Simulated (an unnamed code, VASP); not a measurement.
## One calculation of MgZn3O4, two programs

```xyz
8
Lattice="4.6135 0.0000 0.0000 0.0000 4.6135 0.0000 0.0000 0.0000 4.6135" Properties=species:S:1:pos:R:3 pbc="T T T"
Mg    2.3068    2.3068    2.3068
Zn    2.3068    0.0000    0.0000
Zn    0.0000    0.0000    2.3068
Zn    0.0000    2.3068    0.0000
O     1.1610    3.4525    1.1610
O     1.1610    1.1610    3.4525
O     3.4525    3.4525    3.4525
O     3.4525    1.1610    1.1610
```

Alike in both runs: functional PBE; k mesh 6 × 6 × 6; no spin polarisation.

The unnamed code relaxed the structure, and its values are those at the end. VASP's run is a single point on that final structure, the one shown.

|  | VASP | unnamed code |
| --- | --- | --- |
| version | VASP 6.6.1 | unnamed code |
| potentials or method | VASP PAW PBE potentials, release 64 (Mg_sv, Zn, O), cutoff 600 eV | scalar-relativistic, plane waves, PAW |
| occupations | gaussian, width 0.01 eV | fixed |
| valence electrons in the cell | 70 | 70 |

VASP gave:

- gap on the k mesh at the Fermi level (eV): 1.28
- least direct gap on the mesh (eV): 1.28
- rms of the force components (eV/Å): 0.010

Problem. What did the unnamed code give for the same quantities?

Solution. gap on the k mesh at the Fermi level (eV): 1.29; least direct gap on the mesh (eV): 1.29; rms of the force components (eV/Å): 0.000.

Noted on VASP's run: the cutoff is short for stress, so the pressure is rough.

Cost of the runs:

|  | unnamed code | VASP |
| --- | --- | --- |
| wall time | 60 s | not given |
| run on | 1 thread | 1 core |
| processor | Intel Xeon at 2.5 GHz (Skylake/Cascade Lake) | Intel Xeon 6975P-C (Granite Rapids) |
| launch command | `dft run input.yaml --threads 1 --pin off --max-ram 2560MiB --backend cpu --events-out ev --progress --plain --runs-dir out` | `mpirun -np 1 vasp_std > vasp.out` |

Each time is that of a single run on a shared host, so it is rough. The unnamed code's time covers its whole relaxation, of 4 steps. The unnamed code was a development build.
